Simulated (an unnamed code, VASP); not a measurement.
One calculation of Sb2Se3, two programs

The input INCAR:

```
ALGO     = Normal         # electronic algorithm
EDIFF    = 1E-7           # SCF threshold, eV
EDIFFG   = -0.01          # ionic threshold
ENCUT    = 500            # plane-wave cutoff, eV
GGA      = PE             # functional
GGA_COMPAT= False        
IBRION   = 2              # ionic algorithm
ISIF     = 3              # what is computed and relaxed
ISMEAR   = 0              # smearing method
LASPH    = True           # aspherical terms in the spheres
LCHARG   = False          # write CHGCAR
LREAL    = False          # projectors in reciprocal space
LWAVE    = False          # write WAVECAR
NELM     = 120            # most SCF steps
NELMIN   = 4            
NSW      = 100            # ionic steps
PREC     = Accurate       # precision mode
SIGMA    = 0.01           # smearing width, eV
```

File KPOINTS:

```
k-points
0
Gamma
  6 6 6
```

POSCAR

```
Sb2Se3
1.0
    3.6571458112      2.1114541185      6.5653050625
   -3.6571458112      2.1114541185      6.5653050625
    0.0000000000     -4.2229082371      6.5653050625
Sb Se
4 6
Direct
    0.3437637147      0.3437637147      0.3437637147
    0.1562362853      0.1562362853      0.1562362853
    0.8437637147      0.8437637147      0.8437637147
    0.6562362853      0.6562362853      0.6562362853
    0.0453450830      0.7500000000      0.4546549170
    0.4546549170      0.0453450830      0.7500000000
    0.7500000000      0.4546549170      0.0453450830
    0.2500000000      0.5453450830      0.9546549170
    0.5453450830      0.9546549170      0.2500000000
    0.9546549170      0.2500000000      0.5453450830
```

Input for the unnamed code:

```yaml
crystal:
  lattice:
    - [3.6571458112, 2.1114541185, 6.5653050625]
    - [-3.6571458112, 2.1114541185, 6.5653050625]
    - [0.0, -4.2229082371, 6.5653050625]
  atoms:
    - { symbol: Sb, position: [0.3437637147, 0.3437637147, 0.3437637147] }
    - { symbol: Sb, position: [0.1562362853, 0.1562362853, 0.1562362853] }
    - { symbol: Sb, position: [0.8437637147, 0.8437637147, 0.8437637147] }
    - { symbol: Sb, position: [0.6562362853, 0.6562362853, 0.6562362853] }
    - { symbol: Se, position: [0.045345083, 0.75, 0.454654917] }
    - { symbol: Se, position: [0.454654917, 0.045345083, 0.75] }
    - { symbol: Se, position: [0.75, 0.454654917, 0.045345083] }
    - { symbol: Se, position: [0.25, 0.545345083, 0.954654917] }
    - { symbol: Se, position: [0.545345083, 0.954654917, 0.25] }
    - { symbol: Se, position: [0.954654917, 0.25, 0.545345083] }
basis:
  ecutwfc: 420
kpoints:
  mp_grid: { grid: [6, 6, 6] }
hamiltonian:
  xc: pbe
scf:
  occupations: { method: gaussian, width: 0.01 }
output:
  forces: true
  stress: true
  eigenvalues: true
  write_density: true
  write_potential: true
  elf: true
  volumetric_format: npy
relax:
  adjacent_minimum: "off"
  f_tol: 0.01
  max_steps: 80
  cell: { stress_tol: 0.05 }
```

Alike in both runs: task relaxation of cell and atoms; functional PBE; k mesh 6 × 6 × 6; occupations gaussian, width 0.01 eV; no spin polarisation.

|  | VASP | unnamed code |
| --- | --- | --- |
| version | VASP 6.6.1 | unnamed code |
| potentials or method | VASP PAW PBE potentials, release 64 (Sb, Se) | scalar-relativistic, plane waves, PAW |
| plane-wave cutoff (eV) | 500 | 420 |
| valence electrons in the cell | 56 | 156 |

|  | VASP | unnamed code | unnamed code less VASP |
| --- | --- | --- | --- |
| gap on the k mesh at the Fermi level, each at its own relaxed structure (eV) | 0.23 | 0.28 | +0.047 |
| relaxed volume (Å³/atom) | 31.17 | 31.30 | +0.129 |
| relaxed length of the cell vector where the two differ most in proportion (Å) | 7.782 | 7.775 | -0.0072 |

VASP's potentials hold 56 valence electrons a cell and the unnamed code's 156, so a difference there can come from the potentials and not from the codes.

Spin-orbit coupling is off throughout.

Run times:

- unnamed code: 228 s of wall time on 1 thread of an Intel Xeon 6975P-C (Granite Rapids), started by `dft run input.yaml --threads 1 --pin off --max-ram 2560MiB --backend cpu --events-out ev --progress --plain --runs-dir out`.

Each run was timed once on a host shared with other jobs, which can slow it. The unnamed code's time covers its whole relaxation, of 7 steps. The unnamed code was a development build. These times show the scale of the cost.
